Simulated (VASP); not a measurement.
Input of a VASP 6.6.1 run:

Contents of INCAR:

```
  ALGO = Normal
  EDIFF = 1E-6
  ENCUT = 600
  GGA = PE
  GGA_COMPAT = False
  ISIF = 2
  ISMEAR = 0
  ISPIN = 2
  IVDW = 12
  LASPH = True
  LCHARG = False
  LORBIT = 11
  LREAL = False
  LWAVE = False
  MAGMOM = 0 1 1
  NBANDS = 16
  NELM = 200
  PREC = Accurate
  SIGMA = 0.1
```

File KPOINTS:

```
k-points
0
Gamma
  6 6 6
```

File POSCAR:

```
HC2
1.0
    3.2598280600      0.0000000000      0.0000000000
   -1.6299140300      2.8230939100      0.0000000000
    0.0000000000      0.0000000000      3.6478780000
H C
1 2
Direct
    0.0000000000      0.0000000000      0.0000000000
    0.0000000000      0.0000000000      0.6604415900
    0.0000000000      0.0000000000      0.3395584100
```

Potentials or basis: VASP PAW PBE potentials, release 64 (H, C).

Launch:

```sh
$ cat potpaw_PBE.64/H/POTCAR potpaw_PBE.64/C/POTCAR > POTCAR
$ mpirun -np 1 vasp_std > vasp.out
```

Predict the largest force.

5.714 eV/Å.

What does it give for the pressure?

19.5 GPa.

Estimate the dispersion energy per atom.

-0.094 eV.

Predict the net moment.

0.24 μB per cell.

Stress tensor (GPa, compression positive):
```
 1.21  0.00  0.00
 0.00  1.21  0.00
 0.00  0.00 56.23
```

Caveat: the k points lie up to 0.37 Å⁻¹ apart; a moment this small can come from the mesh or the smearing; forces of over 1 eV/Å act on the atoms, so gaps and moduli don't describe the material at rest.

Time and hardware: the PBE+D3(BJ) single point behind this (3 atoms in its input) needed 34 s (wall time) on one MPI rank of Intel Xeon (Emerald Rapids). The host was shared with other jobs, which can slow a run.
